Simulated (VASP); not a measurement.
The system is P.

```
P
1.0
     1.64774   -5.46504    0.00000
     1.64774    5.46504    0.00000
     0.00000    0.00000    4.54364
P
4
Direct
  0.90414 0.09586 0.58882
  0.09586 0.90414 0.41118
  0.59586 0.40414 0.08882
  0.40414 0.59586 0.91118
```

Base run:

```yaml
Program: VASP 6.6.1
Functional: PBE
Dispersion: D4
Potentials_or_basis: VASP PAW PBE potentials, release 64 (P)
Cutoff: 520 eV
k_mesh: 8 × 8 × 6
Occupations: fermi-dirac, width 0.05 eV
Spin: no spin polarisation
```

Its results: band gap on the k mesh 0.11 eV; pressure -1.1 GPa; largest force 0.300 eV/Å.

**Question.** The run is repeated on the same cell with these changes: functional from PBE to PBEsol; dispersion from D4 to D3(BJ). What comes out?

**Answer.** Band gap on the k mesh 0.02 eV; pressure -2.9 GPa; largest force 0.276 eV/Å.

Several settings changed at once.

Caveats: the PAW data sets were made with another functional, which shifts forces and pressure a little (at least some runs).

A k mesh can miss the band edges.

Wall times with 4 atoms in the input: PBE+D4 single point, 1.8 min; PBEsol+D3(BJ) single point, 1.9 min. They ran on one MPI rank of Intel Xeon Platinum 8375C (Ice Lake). Launch command: `mpirun -np 1 vasp_std > vasp.out`. The times give a sense of scale, and aren't a controlled comparison. The hosts were shared, so the times are rough.
